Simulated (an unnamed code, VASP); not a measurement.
**Two plane-wave programs on CaGeH4**

```
CELL_PARAMETERS angstrom
4.89613 0.00000 0.00000
0.00000 4.89613 0.00000
0.00000 0.00000 6.18857
ATOMIC_POSITIONS crystal
Ca 0.00000 0.00000 0.00000
Ca 0.50000 0.50000 0.00000
Ge 0.00000 0.00000 0.50000
Ge 0.50000 0.50000 0.50000
H 0.35816 0.85816 0.28351
H 0.14184 0.35816 0.28351
H 0.64184 0.14184 0.28351
H 0.85816 0.64184 0.28351
H 0.35816 0.14184 0.71649
H 0.14184 0.64184 0.71649
H 0.64184 0.85816 0.71649
H 0.85816 0.35816 0.71649
```

Alike in both runs: task single point; functional PBE; k mesh 4 × 4 × 4; occupations gaussian, width 0.1 eV; no spin polarisation.

|  | VASP | unnamed code |
| --- | --- | --- |
| version | VASP 6.6.1 | unnamed code |
| potentials or method | VASP PAW PBE potentials, release 64 (Ca_sv, Ge_d, H) | scalar-relativistic, plane waves, PAW |
| plane-wave cutoff (eV) | 500 | 420 |
| valence electrons in the cell | 56 | 56 |

The unnamed code gave:

* gap on the k mesh at the Fermi level (eV): none
* pressure (GPa): -6.0
* traceless stress, the component that is largest in VASP (GPa): -7.82
* rms of the force components (eV/Å): 0.322

Estimate VASP's values.

gap on the k mesh at the Fermi level (eV): none; pressure (GPa): -6.0; traceless stress, the component that is largest in VASP (GPa): -7.78; rms of the force components (eV/Å): 0.321.

Atom by atom the forces differ by 0.002 eV/Å (rms over components). A gap of «none» marks a metal or a gap that the smearing closes.

Time and hardware:

- unnamed code: 5.7 s of wall time on 1 thread of an Arm Neoverse V2, started by `dft run input.yaml --threads 1 --pin off --max-ram 2560MiB --backend cpu --events-out ev --progress --plain --runs-dir out`.

Each run was timed once on a host shared with other jobs, which can slow it. A time includes anything else that the run computed. The unnamed code was a development build.
